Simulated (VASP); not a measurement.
HPt12F: single point with PBE+D3(BJ)

System: HPt12F, a slab with vacuum.

```
Pt F H
1.0
     5.54372    0.00000    0.00000
     2.77186    4.80100    0.00000
     0.00000    0.00000   16.52643
Pt F H
12 1 1
Cartesian
  1.3859 0.8002 1.0000
  4.1578 0.8002 1.0000
  2.7719 3.2007 1.0000
  5.5437 3.2007 1.0000
  -0.0247 1.6150 3.3069
  2.7464 1.6162 3.3109
  1.3591 4.0170 3.3076
  4.1321 4.0159 3.3108
  -0.0566 0.0389 5.6149
  2.7173 0.0333 5.6217
  1.3276 2.4333 5.6154
  4.1035 2.4330 5.6242
  8.2869 3.5001 8.5945
  8.7058 3.1101 7.8404
```

* Program: VASP 6.6.1
* Task: single point
* Functional: PBE
* Dispersion: D3(BJ)
* Potentials or basis: VASP PAW PBE potentials, release 64 (Pt, F, H)
* Cutoff: 520 eV
* k mesh: 4 × 4 × 1
* Occupations: gaussian, width 0.15 eV
* Spin: no spin polarisation

The largest force is 0.259 eV/Å. The band gap on the k mesh is zero (bands 64 and 65 overlap by 0.67 eV) and the dispersion energy per atom is -0.451 eV.

Forces on the atoms (eV/Å):
```
Pt   0.010 -0.007 -0.003
Pt  -0.007  0.001  0.029
Pt   0.001  0.000  0.031
Pt  -0.005  0.003  0.031
Pt   0.002  0.001 -0.002
Pt  -0.003 -0.002  0.001
Pt  -0.001 -0.001  0.001
Pt   0.000  0.001  0.002
Pt   0.001 -0.005 -0.021
Pt  -0.001 -0.001 -0.024
Pt   0.003  0.001 -0.021
Pt  -0.002  0.004 -0.015
F   -0.115  0.112  0.198
H    0.116 -0.108 -0.205
```

Levels at points of the mesh, in eV from the Fermi level:
```csv
k point,band 63,band 64,band 65,band 66,band 67,band 68
"(0.00, 0.00, 0.00)",0.56,0.56,0.60,0.61,0.62,0.77
"(0.50, 0.00, 0.00)",-0.15,-0.14,0.02,0.02,0.26,0.28
"(0.50, 0.50, 0.00)",-0.17,-0.16,-0.01,0.00,0.30,0.31
"(0.00, 0.50, 0.00)",-0.18,-0.16,-0.01,0.00,0.31,0.31
```

Wall time 30 min on 1 thread of Intel Xeon 8259CL (shared host), peak memory 0.66 GiB.

Caveat: there is no dipole correction, which matters where the two faces differ; spin-orbit coupling is left out, which moves the levels of the heavy elements.
